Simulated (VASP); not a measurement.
# Si7HO16 (a cell with a defect) in VASP: a series of runs

Runs on Si7HO16 (a cell with a defect). Level: PBE. Tasks: single point.

All numbers are computed with VASP 6.6.1; they aren't measurements. Logs are shortened: lines on timing, memory, paths and dates and some standing lists are left out, and cuts for length are marked.

## Step 1: The cell of the first run

The cell holds a defect, 24 atoms: a = 8.726 Å, b = 8.726 Å, c = 7.186 Å, α = 65.69°, β = 65.69°, γ = 48.63°.

## Step 2: Single point, PBE, collinear spin

File INCAR:

```
SYSTEM = Si7HO16
  ALGO = Normal
  EDIFF = 1E-6
  ENCUT = 520
  GGA = PE
  GGA_COMPAT = .False.
  ISIF = 2
  ISMEAR = -1
  ISPIN = 2
  LASPH = .True.
  LCHARG = .False.
  LORBIT = 11
  LREAL = .False.
  LWAVE = .False.
  MAGMOM = 0 0 0 0 0 0 0 0.02 0.06 0.03 0.11 0.01 0.01 0.02 0.72 0.11 0.57 0.01 0.01 0.75 0.01 0.03 0.01 0
  NBANDS = 84
  NELM = 200
  NUPDOWN = 3.0
  PREC = Accurate
  SIGMA = 0.01
```

File KPOINTS:

```
k-points
0
Gamma
  1 1 1
  0 0 0
```

File POSCAR:

```
Si7HO16
1.0
    0.0000000000      5.0813926245      7.0944097522
    5.0813926245      0.0000000000      7.0944097522
    5.0813926245      5.0813926245      0.0000000000
Si O H
7 16 1
Direct
    0.2551490615      0.2475475697      0.4527647756
    0.7493505304      0.7490028798      0.9595306769
    0.0839876919      0.6731875763      0.1191135070
    0.5787002962      0.1689896264      0.6317603891
    0.4163931601      0.8274464438      0.3792270046
    0.9204373445      0.3311288545      0.8769985847
   -0.0031892016      0.0021653539      0.2987424683
    0.0963858892      0.2400076672      0.6729142565
    0.6034079934      0.7237397415      0.1843061390
    0.4584179724      0.3571242434      0.7471926913
    0.9715327578      0.8602795370      0.2370783564
    0.4389220789      0.2319925323      0.4819030242
    0.9287180695      0.7449005975      0.9849604521
    0.2134388383      0.8540033639      0.3790277866
    0.7265333601      0.3200156264      0.9212430218
    0.0053112823      0.1752742951      0.0934794246
    0.5150079663      0.6569492043      0.5869304121
    0.3548369232      0.0543886133      0.3550833343
    0.8606748579      0.5567880148      0.8528796345
    0.2972254084      0.6592323131      0.9753782524
    0.8037436618      0.1148704094      0.4836020659
    0.1279366682      0.4620219227      0.2876864265
    0.6064728408      0.9654031504      0.8088043060
    0.4867197760      0.4631772661      0.6888706295
```

Potentials or basis: VASP PAW PBE potentials, release 64 (Si, O, H).

Started as:

```console
cat potpaw_PBE.64/Si/POTCAR potpaw_PBE.64/O/POTCAR potpaw_PBE.64/H/POTCAR > POTCAR
mpirun -np 1 vasp_gam > vasp.out
```

OUTCAR:

```text
SYSTEM = Si7HO16
   EDIFF = 1E-6
   ENCUT = 520
   GGA = PE
   ISIF = 2
   ISMEAR = -1
   ISPIN = 2
   LASPH = .True.
   LORBIT = 11
   LREAL = .False.
   NELM = 200
   NUPDOWN = 3.0
   PREC = Accurate

 ion  position               nearest neighbor table
   1  0.255  0.248  0.453-  12 1.61  18 1.62  22 1.63   8 1.63   4 3.13   5 3.14
   2  0.749  0.749  0.960-  23 1.62  19 1.62  13 1.63   9 1.63   6 3.12   4 3.12   3 3.14   5 3.14

   3  0.084  0.673  0.119-  13 1.62  22 1.62  11 1.64  20 1.66   7 3.14   2 3.14
   4  0.579  0.169  0.632-  10 1.62  23 1.63  12 1.63  21 1.64   2 3.12   1 3.13   7 3.13
   5  0.416  0.827  0.379-  18 1.62  14 1.63   9 1.63  17 1.65   7 3.12   2 3.14   1 3.14
   6  0.920  0.331  0.877-  19 1.62   8 1.62  16 1.64  15 1.65   2 3.12   7 3.14
   7  0.997  0.002  0.299-  21 1.62  14 1.62  11 1.63  16 1.64   5 3.12   4 3.13   6 3.14   3 3.14

   8  0.096  0.240  0.673-   6 1.62   1 1.63
   9  0.603  0.724  0.184-   5 1.63   2 1.63
  10  0.458  0.357  0.747-  24 1.00   4 1.62
  11  0.972  0.860  0.237-   7 1.63   3 1.64
  12  0.439  0.232  0.482-   1 1.61   4 1.63
  13  0.929  0.745  0.985-   3 1.62   2 1.63
  14  0.213  0.854  0.379-   7 1.62   5 1.63
  15  0.727  0.320  0.921-   6 1.65
  16  0.005  0.175  0.093-   7 1.64   6 1.64
  17  0.515  0.657  0.587-   5 1.65
  18  0.355  0.054  0.355-   1 1.62   5 1.62
  19  0.861  0.557  0.853-   6 1.62   2 1.62
  20  0.297  0.659  0.975-   3 1.66
  21  0.804  0.115  0.484-   7 1.62   4 1.64
  22  0.128  0.462  0.288-   3 1.62   1 1.63
  23  0.606  0.965  0.809-   2 1.62   4 1.63
  24  0.487  0.463  0.689-  10 1.00

  LATTYP: Found a body centered tetragonal cell.
 ALAT       =     7.1861743653
 C/A-ratio  =     1.9744607886

  Lattice vectors:

 A1 = (  -5.0813926245,   0.0000000000,   7.0944097522)
 A2 = (   5.0813926245,   0.0000000000,   7.0944097522)
 A3 = (   0.0000000000,   5.0813926245,  -7.0944097522)

Analysis of symmetry for initial positions (statically):
=====================================================================
 Subroutine PRICEL returns:
 Original cell was already a primitive cell.

 Routine SETGRP: Setting up the symmetry group for a
 body centered tetragonal supercell.

 Subroutine GETGRP returns: Found  1 space group operations
 (whereof  1 operations were pure point group operations)
 out of a pool of 16 trial point group operations.

The static configuration has the point symmetry C_1 .

Analysis of symmetry for dynamics (positions and initial velocities):
[... 184 lines left out ...]

 Free energy of the ion-electron system (eV)
  ---------------------------------------------------
  ext. energy  EPLUGINS =         0.00000000
  ---------------------------------------------------
  free energy    TOTEN  =      -175.15434836 eV

  energy without entropy =     -175.15434836  energy(sigma->0) =     -175.15434836

 E-fermi :  -0.3910     XC(G=0):  -7.9780

 val. band max:       -0.6135431780   @ k =   0.0000   0.0000   0.0000
 cond. band min:      -0.1686942783   @ k =   0.0000   0.0000   0.0000
 fundamental gap:      0.4448488997
 Fermi energy:        -0.4512079767

 spin component 1

 k-point     1 :       0.0000    0.0000    0.0000
  band No.  band energies     occupation
      1     -20.2449      1.00000
      2     -19.5638      1.00000
      3     -19.4761      1.00000
      4     -19.4133      1.00000
      5     -19.3641      1.00000
      6     -19.2748      1.00000
[... 66 lines left out ...]
     73       8.4023      0.00000
     74       8.5511      0.00000
 Fermi energy:        -0.3909737504

 spin component 2

 k-point     1 :       0.0000    0.0000    0.0000
  band No.  band energies     occupation
      1     -20.1530      1.00000
      2     -19.4678      1.00000
      3     -19.3777      1.00000
      4     -19.3044      1.00000
      5     -19.2652      1.00000
      6     -19.2267      1.00000
[... 66 lines left out ...]
     73       8.5340      0.00000
     74       8.6286      0.00000
 [bands above 74 left out]

------------------------ aborting loop because EDIFF is reached ----------------------------------------

  FORCE on cell =-STRESS in cart. coord.  units (eV):
  Direction    XX          YY          ZZ          XY          YZ          ZX
  --------------------------------------------------------------------------------------
  -------------------------------------------------------------------------------------
  Total        0.2654345      0.8819888     -0.1479805     -0.4557654      0.7903715      1.9190184
  in kB        1.1607967      3.8571087     -0.6471475     -1.9931509      3.4564486      8.3922409
  external PRESSURE =       1.4569193 kB  Pullay stress =       0.0000000 kB

 VOLUME and BASIS-vectors are now :
 -----------------------------------------------------------------------------
  energy-cutoff  :      520.00
  volume of cell :      366.36
      direct lattice vectors                 reciprocal lattice vectors
     0.000000000  5.081392625  7.094409752    -0.098398222  0.098398222  0.070478027
     5.081392625  0.000000000  7.094409752     0.098398222 -0.098398222  0.070478027
     5.081392625  5.081392625  0.000000000     0.098398222  0.098398222 -0.070478027

 POSITION                                       TOTAL-FORCE (eV/Angst)
 -----------------------------------------------------------------------------------
      3.55856      3.59719      3.56634        -0.015232     -0.060372     -0.019592
      8.68173      8.68350     10.62993        -0.026032     -0.014493      0.015991
      4.02599      1.03204      5.37171        -0.015660     -0.035404     -0.048336
      4.06893      6.15083      5.30442        -0.031354      0.001058     -0.063861
      6.13158      4.04286      8.82431        -0.015735     -0.007193     -0.006822
      6.13897      9.13348      8.87912        -0.051873     -0.006914      0.089286
[... 16 lines left out ...]
      9.01544      7.19158     11.15153        -0.000764      0.013677      0.024703
      5.85401      5.97364      6.73896         0.074041      0.002843      0.073063
 -----------------------------------------------------------------------------------
    total drift:                               -0.000215     -0.001497     -0.000647

  FREE ENERGIE OF THE ION-ELECTRON SYSTEM (eV)
  ---------------------------------------------------
  free  energy   TOTEN  =      -175.1543483600 eV

  energy  without entropy=     -175.1543483599  energy(sigma->0) =     -175.15434836

 total charge

# of ion       s       p       d       tot
------------------------------------------
    1        0.634   0.979   0.000   1.614
    2        0.636   0.980   0.000   1.615
    3        0.646   0.979   0.000   1.624
    4        0.643   0.981   0.000   1.624
    5        0.647   0.985   0.000   1.631
    6        0.648   0.984   0.000   1.631
[... 16 lines left out ...]
   23        1.546   3.695   0.000   5.241
   24        0.560   0.126   0.000   0.686
--------------------------------------------------
tot         29.964  64.690   0.000  94.654

 magnetization (x)

# of ion       s       p       d       tot
------------------------------------------
    1       -0.000  -0.001   0.000  -0.001
    2        0.001   0.000   0.000   0.001
    3       -0.005  -0.008   0.000  -0.013
    4        0.000   0.000   0.000   0.000
    5       -0.002  -0.005   0.000  -0.007
    6       -0.005  -0.009   0.000  -0.014
[... 16 lines left out ...]
   23        0.000   0.005   0.000   0.006
   24       -0.001  -0.000   0.000  -0.001
--------------------------------------------------
tot          0.026   2.400   0.000   2.425
```

stdout:

```text
POSCAR found type information on POSCAR SiO H
 POSCAR found :  3 types and      24 ions
 scaLAPACK will be used
 -----------------------------------------------------------------------------
|                                                                             |
|                                                                             |
|     You have a (more or less) 'large supercell' and for larger cells it     |
|     might be more efficient to use real-space projection operators.         |
|     Therefore, try LREAL= Auto in the INCAR file.                           |
|     Mind: For very accurate calculation, you might also keep the            |
|     reciprocal projection scheme (i.e. LREAL=.FALSE.).                      |
|                                                                             |
 -----------------------------------------------------------------------------

 LDA part: xc-table for (Slater+PW92), standard interpolation
 POSCAR, INCAR and KPOINTS ok, starting setup
 FFT: planning ... GRIDC
 FFT: planning ... GRID_SOFT
 FFT: planning ... GRID
 WAVECAR not read
 entering main loop
```

Run time: 4.1 min. Hardware: 1 thread of Intel Xeon (Emerald Rapids), shared host; peak memory 0.77 GiB.

Results:

```
Free energy                                           : -175.1543 eV
Pressure                                              : 0.1 GPa
Largest force                                         : 0.104 eV/Å
Net moment                                            : 3.00 μB per cell
Site moments                                          : Si -0.00, +0.00, -0.01 (each value once); O +0.02, +0.06, +0.10, +0.01, +0.70, +0.11, +0.56, +0.73, +0.03 (each value once); H -0.00 μB
Valence electrons inside the program's atomic spheres : Si 1.61, 1.62, 1.63 (each value once); O 5.23, 5.22, 5.20, 5.21, 5.24, 4.88, 4.93, 4.86 (each value once); H 0.69
```

Forces in eV/Å, atoms in the order of the input:
```
Si  -0.015 -0.060 -0.020
Si  -0.026 -0.014  0.016
Si  -0.016 -0.035 -0.048
Si  -0.031  0.001 -0.064
Si  -0.016 -0.007 -0.007
Si  -0.052 -0.007  0.089
Si  -0.012  0.029  0.025
O    0.036  0.016  0.010
O    0.016 -0.003 -0.015
O   -0.006 -0.013  0.009
O   -0.009  0.035  0.048
O   -0.004  0.049  0.019
O    0.010  0.026 -0.018
O    0.013 -0.013  0.011
O    0.021 -0.044 -0.058
O   -0.007  0.009 -0.049
O   -0.016  0.049 -0.049
O    0.037 -0.037  0.014
O    0.022 -0.013  0.005
O   -0.036 -0.019  0.028
O    0.008 -0.021 -0.038
O    0.009  0.056 -0.006
O   -0.001  0.014  0.025
H    0.074  0.003  0.073
```

Caveat: the k points lie up to 0.98 Å⁻¹ apart, too coarse for converged energies, forces and pressures; the total moment is fixed, so each spin has its own Fermi level and the state may be an excited one.

## Step 3: Single point, PBE, collinear spin

File INCAR:

```
SYSTEM = Si7HO16
PREC = Accurate
ENCUT = 520
EDIFF = 1E-6
ISMEAR = -1
SIGMA = 0.01
LREAL = .False.
LASPH = .True.
NELM = 200
ALGO = Normal
ISIF = 2
LWAVE = .False.
LCHARG = .False.
ISPIN = 2
MAGMOM = 0 0 0 0 0 0 0 0.01 0.01 0.03 -0.1 0 -0.01 0.02 0.63 0.1 0.64 0.08 0.02 -0.65 -0.01 0 0.01 0
LORBIT = 11
NUPDOWN = 1.0
GGA = PE
NBANDS = 84
GGA_COMPAT = .False.
```

File KPOINTS:

```
regular mesh
0
Gamma
  1 1 1
  0 0 0
```

File POSCAR:

```
Si7HO16
1.0
    0.0000000000      5.0813926245      7.0944097522
    5.0813926245      0.0000000000      7.0944097522
    5.0813926245      5.0813926245      0.0000000000
Si O H
7 16 1
Direct
    0.2507300733      0.2548009327      0.4507947535
    0.7405523858      0.7549540364      0.9509112876
    0.0659310268      0.6786711702      0.1306106870
    0.5772345960      0.1779970970      0.6222270956
    0.4165215234      0.8353074045      0.3691215490
    0.9206425875      0.3289408854      0.8717177784
   -0.0052780986      0.0014345897      0.3001096574
    0.0823097296      0.2482524297      0.6591348594
    0.5601174648      0.7586992787      0.1494379316
    0.4760785044      0.3450376243      0.7596925659
    0.9774669683      0.8333105995      0.2800642422
    0.4026515380      0.2746991106      0.4971693735
    0.8887800596      0.7706924277      1.0126433778
    0.1951942235      0.8819754677      0.3970204175
    0.7055132849      0.3547279326      0.9117602633
    0.0182764462      0.1452368223      0.0719166491
    0.5337243138      0.6643693136      0.5661392779
    0.3878653924      0.0414646509      0.3646333826
    0.8795748656      0.5400402067      0.8690805027
    0.2561182514      0.6952881870      0.9730352012
    0.7858476002      0.1483969121      0.4545418216
    0.1299242587      0.4498174460      0.2695631602
    0.6339382502      0.9509399515      0.7642794621
    0.5670434280      0.3431407080      0.8109346885
```

Potentials or basis: VASP PAW PBE potentials, release 64 (Si, O, H).

Started as:

```console
cat potpaw_PBE.64/Si/POTCAR potpaw_PBE.64/O/POTCAR potpaw_PBE.64/H/POTCAR > POTCAR
mpirun -np 1 vasp_gam > vasp.out
```

Run time: 9.9 min. Hardware: 1 thread of Intel Xeon 8481C, shared host; peak memory 0.78 GiB.

The run converged. Its results:

* Free energy: -175.1275 eV
* Pressure: 0.2 GPa
* Largest force: 0.107 eV/Å
* Net moment: 1.00 μB per cell
* Site moments: Si -0.00, +0.01, -0.01 (each value once); O +0.01, +0.06, -0.10, +0.00, -0.01, +0.02, +0.63, +0.10, +0.08, -0.64 (each value once); H -0.00 μB
* Valence electrons inside the program's atomic spheres: Si 1.61, 1.63, 1.62 (each value once); O 5.24, 5.23, 5.18, 5.20, 4.92, 5.21, 4.89 (each value once); H 0.69

Forces in eV/Å, atoms in the order of the input:
```
Si  -0.014 -0.039 -0.007
Si  -0.033  0.007 -0.014
Si   0.005 -0.024  0.001
Si  -0.025 -0.060 -0.002
Si  -0.031 -0.032 -0.003
Si  -0.032  0.007 -0.006
Si  -0.018  0.001 -0.014
O    0.008 -0.001  0.022
O    0.019 -0.007  0.012
O   -0.027 -0.013  0.002
O    0.027  0.004  0.031
O    0.008  0.035  0.000
O    0.001  0.002 -0.010
O    0.000  0.013  0.046
O   -0.012 -0.047 -0.020
O    0.009  0.011 -0.015
O    0.047  0.073 -0.063
O    0.017 -0.014 -0.005
O    0.033  0.008  0.012
O   -0.055  0.001  0.041
O    0.004 -0.003 -0.042
O    0.001  0.042 -0.021
O   -0.006 -0.013  0.000
H    0.075  0.048  0.054
```

Stress tensor (GPa, compression positive):
```
 0.56 -0.07 -0.53
-0.07 -0.03  0.15
-0.53  0.15  0.15
```

Caveat: the k points lie up to 0.98 Å⁻¹ apart, too coarse for converged energies, forces and pressures; the total moment is fixed, so each spin has its own Fermi level and the state may be an excited one.
